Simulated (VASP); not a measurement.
A run of VASP 6.6.1 is set up as follows.

Contents of POSCAR:

```
Y
1.0
    3.2357045628      0.0000000000      0.0000000000
    0.0000000000      3.2357045628      0.0000000000
    0.0000000000      0.0000000000      3.2357045628
Y
1
Direct
    0.0000000000      0.0000000000      0.0000000000
```

Contents of INCAR.step1:

```
SYSTEM = Y
  PREC = Accurate
  ENCUT = 550
  ISMEAR = 1
  SIGMA = 0.05
  LREAL = .False.
  LASPH = .True.
  NELM = 120
  NBANDS = 12
  GGA = PE
  ALGO = Normal
  EDIFF = 1E-5
  LWAVE = .True.
  LCHARG = .False.
  GGA_COMPAT = .False.
```

INCAR.step2

```
SYSTEM = Y
  PREC = Accurate
  ENCUT = 550
  EDIFF = 1E-6
  ISMEAR = 1
  SIGMA = 0.05
  LREAL = .False.
  LASPH = .True.
  NELM = 120
  ALGO = Normal
  ISIF = 2
  LWAVE = .False.
  LCHARG = .False.
  METAGGA = R2SCAN
  LMIXTAU = .True.
  NBANDS = 12
  ISTART = 1
  GGA_COMPAT = .False.
```

The input KPOINTS:

```
Automatic mesh
0
Gamma
  8 8 8
  0 0 0
```

Potentials or basis: VASP PAW PBE potentials, release 64 (Y_sv).

Command:

```console
$ cat potpaw_PBE.64/Y_sv/POTCAR > POTCAR
$ cp INCAR.step1 INCAR
$ mpirun -np 1 vasp_std > vasp.out
$ cp INCAR.step2 INCAR
$ mpirun -np 1 vasp_std > vasp.out
```

What does it give for the pressure?

0.0 GPa.

What does it give for the band gap on the k mesh?

Zero (an odd number of electrons rules out a gap without spin polarisation).

Caveat: the PAW data sets were made with another functional, which shifts forces and pressure a little.

Time and hardware: the r2SCAN single point behind this needed 1.7 min of wall time on one MPI rank of Intel Xeon (Emerald Rapids). The host was shared, so the time is rough.
